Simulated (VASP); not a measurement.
# In (Fm-3m) in VASP: single point with LDA

Aim: the single point of In with LDA.

Program: VASP 6.6.1. These are calculated values, not measurements. Logs are shortened: lines on timing, memory, paths and dates and some standing lists are left out, and cuts for length are marked.

## (1) The cell of the first run

The structure is cubic, space group Fm-3m (No. 225). The conventional cell has a = 6.160 Å, b = 6.160 Å, c = 6.160 Å, α = 90.00°, β = 90.00°, γ = 90.00°. Within 5.7 Å of In (site symmetry m-3m) lie 12 In at 4.36 Å.

This isn't the form of In at room conditions, which is tetragonal.

## (2) Single point, LDA

The input, INCAR:

```
PREC = Accurate ; ENCUT = 500
EDIFF = 1E-6 ; ISMEAR = -1
SIGMA = 0.1 ; LREAL = False
LASPH = True ; NELM = 120
ALGO = Normal ; ISIF = 2
LWAVE = False ; LCHARG = False
GGA = CA ; NBANDS = 12
GGA_COMPAT = False
```

The input, KPOINTS:

```
regular mesh
0
Gamma
  7 7 7
```

The input, POSCAR:

```
In
1.0
    0.0000000000      3.0800000000      3.0800000000
    3.0800000000      0.0000000000      3.0800000000
    3.0800000000      3.0800000000      0.0000000000
In
1
Direct
    0.0000000000      0.0000000000      0.0000000000
```

Potentials or basis: VASP PAW LDA potentials, release 64 (In_d).

Command:

```
$ cat potpaw_LDA.64/In_d/POTCAR > POTCAR
$ mpirun -np 1 vasp_std > vasp.out
```

OUTCAR:

```text
PREC = Accurate
   ENCUT = 500
   EDIFF = 1E-6
   ISMEAR = -1
   LREAL = False
   LASPH = True
   NELM = 120
   ISIF = 2
   GGA = CA

 ion  position               nearest neighbor table
   1  0.000  0.000  0.000-

  LATTYP: Found a face centered cubic cell.
 ALAT       =     6.1600000000

  Lattice vectors:

 A1 = (   0.0000000000,   3.0800000000,   3.0800000000)
 A2 = (   3.0800000000,   0.0000000000,   3.0800000000)
 A3 = (   3.0800000000,   3.0800000000,   0.0000000000)

Analysis of symmetry for initial positions (statically):
=====================================================================
 Subroutine PRICEL returns:
 Original cell was already a primitive cell.

 Routine SETGRP: Setting up the symmetry group for a
 face centered cubic supercell.

 Subroutine GETGRP returns: Found 48 space group operations
 (whereof 48 operations were pure point group operations)
 out of a pool of 48 trial point group operations.

The static configuration has the point symmetry O_h .

Analysis of symmetry for dynamics (positions and initial velocities):
=====================================================================
 Subroutine PRICEL returns:
 Original cell was already a primitive cell.

 Routine SETGRP: Setting up the symmetry group for a
 face centered cubic supercell.

 Subroutine GETGRP returns: Found 48 space group operations
 (whereof 48 operations were pure point group operations)
 out of a pool of 48 trial point group operations.

The dynamic configuration has the point symmetry O_h .

 Subroutine INISYM returns: Found 48 space group operations
 (whereof 48 operations are pure point group operations),
 and found     1 'primitive' translations

----------------------------------------------------------------------------------------

                                     Primitive cell

  volume of cell :      58.4362

  direct lattice vectors                    reciprocal lattice vectors
     0.000000000  3.080000000  3.080000000    -0.162337662  0.162337662  0.162337662
     3.080000000  0.000000000  3.080000000     0.162337662 -0.162337662  0.162337662
     3.080000000  3.080000000  0.000000000     0.162337662  0.162337662 -0.162337662

  length of vectors
     4.355777772  4.355777772  4.355777772     0.281177079  0.281177079  0.281177079

[... 76 lines left out ...]
   NSW    =      0    number of steps for IOM
   IBRION =     -1    ionic relax: 0-MD 1-quasi-New 2-CG
   NFREE  =      0    steps in history (QN), initial steepest desc. (CG)
   ISIF   =      2    stress and relaxation
   ISYM   =      2    0-nonsym 1-usesym 2-fastsym
   POTIM  = 0.5000    time-step for ionic-motion
   TEBEG  =    0.0;   TEEND  =   0.0 temperature during run
   PSTRESS=    0.0 pullay stress
   NELECT =      13.0000    total number of electrons
   NUPDOWN=      -1.0000    fix difference up-down
   EMIN   =  10.00;   EMAX   =-10.00  energy-range for DOS
   EFERMI =   0.00;   METHOD = LEGACY
   ISMEAR =    -1;   SIGMA  =   0.10  broadening in eV -4-tet -1-fermi 0-gaus
   EFERMI_NEDOS =   21; number of points for ismear=-14 and -15
   IALGO  =     38    algorithm
   IMIX   =      4    mixing-type and parameters
     AMIX     =   0.40;   BMIX     =  1.00
     AMIX_MAG =   1.60;   BMIX_MAG =  1.00
  volume/ion in A,a.u.               =      58.44       394.35
  Fermi-wavevector in a.u.,A,eV,Ry     =   0.991962  1.874537 13.387990  0.983990
  Thomas-Fermi vector in A             =   2.123741
   LORBIT       =      0    0 simple, 1 ext, 2 COOP (PROOUT), +10 PAW based schemes
   GGA     = CA    functional components
   LHFCALC =     F    Hartree Fock is set to
   AEXX    =    0.0000 exact exchange contribution
   IVDW    =     0    specifies the selected vdW correction
   LEPSILON=     F    determine dielectric tensor
   LRPA    =     F    only Hartree local field effects (RPA)
 non-spin polarized calculation
  energy-cutoff  :      500.00
  volume of cell :       58.44
 maximum number of plane-waves:      1498
   NGX = 15   NGY = 15   NGZ = 15

 number of electron      13.0000007 magnetization

 Free energy of the ion-electron system (eV)
  ---------------------------------------------------
  ext. energy  EPLUGINS =         0.00000000
  ---------------------------------------------------
  free energy    TOTEN  =        -2.01028256 eV

  energy without entropy =       -1.97225675  energy(sigma->0) =       -1.99126965

 E-fermi :   1.2368     XC(G=0):  -7.2310

 val. band max:        1.1040356254   @ k =  -0.4286   0.4286   0.1429
 cond. band min:       1.2975171165   @ k =  -0.2857   0.2857   0.0000
 fundamental gap:      0.1934814912
 Fermi energy:         1.2368033293

 k-point     1 :       0.0000    0.0000    0.0000
  band No.  band energies     occupation
      1     -13.4577      2.00000
      2     -13.4577      2.00000
      3     -13.4577      2.00000
      4     -13.4435      2.00000
      5     -13.4435      2.00000
      6      -4.8525      2.00000
      7       5.8370      0.00000
      8       5.8370      0.00000
      9       5.8370      0.00000
     10       8.4559      0.00000
     11      10.1098      0.00000
     12      10.1098      0.00000
[... 271 lines left out ...]
 k-point    20 :      -0.2857    0.4286    0.1429
  band No.  band energies     occupation
      1     -13.4572      2.00000
      2     -13.4484      2.00000
      3     -13.4435      2.00000
      4     -13.4372      2.00000
      5     -13.4268      2.00000
      6      -2.5529      2.00000
      7       1.4338      0.24485
      8       1.5539      0.08056
      9       3.1476      0.00000
     10       7.9637      0.00000
     11      10.0774      0.00000
     12      11.1874      0.00000

------------------------ aborting loop because EDIFF is reached ----------------------------------------

  FORCE on cell =-STRESS in cart. coord.  units (eV):
  Direction    XX          YY          ZZ          XY          YZ          ZX
  --------------------------------------------------------------------------------------
  -------------------------------------------------------------------------------------
  Total       -1.7248800     -1.7248800     -1.7248800     -0.0000000      0.0000000     -0.0000000
  in kB      -47.2919617    -47.2919617    -47.2919617     -0.0000000      0.0000000     -0.0000000
  external PRESSURE =     -47.2919617 kB  Pullay stress =       0.0000000 kB

 VOLUME and BASIS-vectors are now :
 -----------------------------------------------------------------------------
  energy-cutoff  :      500.00
  volume of cell :       58.44
      direct lattice vectors                 reciprocal lattice vectors
     0.000000000  3.080000000  3.080000000    -0.162337662  0.162337662  0.162337662
     3.080000000  0.000000000  3.080000000     0.162337662 -0.162337662  0.162337662
     3.080000000  3.080000000  0.000000000     0.162337662  0.162337662 -0.162337662

 POSITION                                       TOTAL-FORCE (eV/Angst)
 -----------------------------------------------------------------------------------
      0.00000      0.00000      0.00000         0.000000      0.000000     -0.000000
 -----------------------------------------------------------------------------------
    total drift:                                0.000000      0.000000      0.000000

  FREE ENERGIE OF THE ION-ELECTRON SYSTEM (eV)
  ---------------------------------------------------
  free  energy   TOTEN  =        -2.0102825555 eV

  energy  without entropy=       -1.9722567498  energy(sigma->0) =       -1.99126965
```

OSZICAR:

```text
N       E                     dE             d eps       ncg     rms          rms(c)
DAV:   1     0.792428209788E+02    0.79243E+02   -0.55810E+03   480   0.983E+02
DAV:   2     0.279700458418E+01   -0.76446E+02   -0.75292E+02   488   0.263E+02
DAV:   3    -0.187928383287E+01   -0.46763E+01   -0.46651E+01   580   0.705E+01
DAV:   4    -0.201448153897E+01   -0.13520E+00   -0.13517E+00   632   0.131E+01
DAV:   5    -0.201955310649E+01   -0.50716E-02   -0.50715E-02   656   0.204E+00    0.480E-01
DAV:   6    -0.201261678578E+01    0.69363E-02   -0.12107E-02   628   0.139E+00    0.279E-01
DAV:   7    -0.201035338062E+01    0.22634E-02   -0.57595E-03   604   0.778E-01    0.814E-02
DAV:   8    -0.201027591601E+01    0.77465E-04   -0.46479E-04   632   0.383E-01    0.207E-02
DAV:   9    -0.201028022817E+01   -0.43122E-05   -0.65583E-06   616   0.334E-02    0.111E-02
DAV:  10    -0.201028251937E+01   -0.22912E-05   -0.23035E-06   536   0.163E-02    0.230E-03
DAV:  11    -0.201028255550E+01   -0.36124E-07   -0.57760E-08   364   0.190E-03
   1 F= -.20102826E+01 E0= -.19912697E+01  d E =-.380258E-01
```

Wall time 3.4 s (1 thread of Intel Xeon 6975P-C (Granite Rapids), shared host); peak memory 0.15 GiB.

Results:

```yaml
Free_energy: -2.0103 eV
Pressure: -4.7 GPa
Band_gap_on_the_k_mesh: zero (an odd number of electrons rules out a gap without spin polarisation)
```

Caveat: the cell stands under tension; spin-orbit coupling is left out, which moves the levels of the heavy elements.
